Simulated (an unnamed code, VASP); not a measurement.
**One calculation of AgOs9Ru2Pt3Au, two programs**

```
CELL_PARAMETERS angstrom
-3.91857 3.90145 -3.90252
3.90257 3.87828 3.89536
3.92123 -3.89428 -3.89802
ATOMIC_POSITIONS crystal
Ru 0.00313 0.25127 0.75993
Ru 0.74166 0.24578 0.98216
Ag 0.75174 0.00001 0.25176
Os 0.26389 0.01132 0.76110
Os 0.49005 0.00451 0.50385
Os 0.74940 0.49770 0.76113
Os 0.26337 0.24239 0.49765
Os 0.50605 0.75403 0.74842
Os 0.48364 0.23708 0.24131
Os 0.00402 0.99521 0.99588
Os 0.01011 0.75340 0.24110
Os 0.24565 0.75649 0.00350
Pt 0.75540 0.75197 0.50586
Pt 0.25101 0.49942 0.24958
Pt 0.49796 0.49230 0.99000
Au 0.99948 0.49905 0.50122
```

Alike in both runs: functional PBE; k mesh 3 × 3 × 3; occupations gaussian, width 0.1 eV; no spin polarisation.

The unnamed code relaxed the structure, and its values are those at the end. VASP's run is a single point on that final structure, the one shown.

```csv
,VASP,unnamed code
version,VASP 6.6.1,unnamed code
potentials or method,"VASP PAW PBE potentials, release 64 (Ru_pv, Ag, Os, Pt, Au)","scalar-relativistic, plane waves, PAW"
plane-wave cutoff (eV),520,420
valence electrons in the cell,152,268
```

```csv
,VASP,unnamed code,unnamed code less VASP
gap on the k mesh at the Fermi level (eV),none,none,-
pressure (GPa),-0.3,0.0,+0.29
rms of the force components (eV/Å),0.018,0.015,-0.0029
```

A gap of «none» marks a metal or a gap that the smearing closes. With one functional, cell and mesh, what is left measures potentials, basis and numerics. VASP's potentials hold 152 valence electrons a cell and the unnamed code's 268, so a difference there can come from the potentials and not from the codes.

The k mesh is coarse, so the values compare programs but aren't converged. Spin-orbit coupling is off throughout.

Time and hardware:

|  | unnamed code | VASP |
| --- | --- | --- |
| wall time | 82 s | not given |
| run on | 4 threads | 1 core |
| processor | Intel Xeon Platinum 8488C (Sapphire Rapids) | Intel Xeon 8259CL |
| launch command | `dft run input.yaml --threads 4 --pin off --max-ram 9216MiB --backend cpu --events-out ev --progress --plain --runs-dir out` | `mpirun -np 1 vasp_std > vasp.out` |

Each time is that of a single run on a host shared with other jobs, which can slow it. The unnamed code's time covers its whole relaxation, of 7 steps. The unnamed code was a development build. These times show the scale of the cost.
